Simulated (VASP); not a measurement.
## InGaP2: single point with PBE

Crystal: InGaP2.

```xyz
4
Lattice="4.0424 0.0000 0.0000 0.0000 4.0424 0.0000 0.0000 0.0000 5.7663" Properties=species:S:1:pos:R:3 pbc="T T T"
In    2.0212    2.0212    2.8832
Ga    0.0000    0.0000    0.0000
P     2.0212    0.0000    4.4448
P     0.0000    2.0212    1.3215
```

- Program: VASP 6.6.1
- Task: single point
- Functional: PBE
- Potentials or basis: VASP PAW PBE potentials, release 64 (In_d, Ga_d, P)
- Cutoff: 520 eV
- k mesh: 8 × 8 × 6
- Occupations: gaussian, width 0.02 eV
- Spin: no spin polarisation
- Dipole correction: no
- Further INCAR settings: ALGO = Normal; EDIFF = 1e-07; NBANDS = 26

- Pressure: 0.0 GPa
- Largest force: 0.007 eV/Å
- Band gap on the k mesh: 0.75 eV, direct

Forces on the atoms (eV/Å):
```
In   0.000  0.000  0.000
Ga   0.000  0.000  0.000
P    0.000  0.000 -0.007
P    0.000  0.000  0.007
```

Levels at points of the mesh, in eV from the valence-band top:
```
           k point  band 15  band 16  band 17  band 18  band 19  band 20  band 21  band 22
(0.00, 0.00, 0.00)    -2.46    -0.17     0.00     0.00     0.75     1.81     2.08     3.97
(0.50, 0.00, 0.00)    -3.13    -2.87    -1.41    -0.78     2.40     3.51     4.87     5.18
(0.50, 0.50, 0.00)    -2.59    -2.41    -2.41    -2.23     1.72     1.72     1.82     2.19
(0.00, 0.00, 0.50)    -1.84    -1.84    -1.15    -1.15     2.11     2.22     3.25     3.59
(0.50, 0.00, 0.50)    -1.38    -1.06    -1.03    -0.69     1.12     1.62     4.35     4.71
(0.50, 0.50, 0.50)    -3.18    -3.08    -3.02    -3.02     4.30     4.39     4.43     4.43
```

Wall time 76 s on 1 thread of Intel(R) Xeon(R) 6975P-C (Granite Rapids), on a shared host, peak memory 0.28 GiB.

Caveat: spin-orbit coupling is left out, which moves the levels of the heavy elements. A k mesh can miss the band edges.
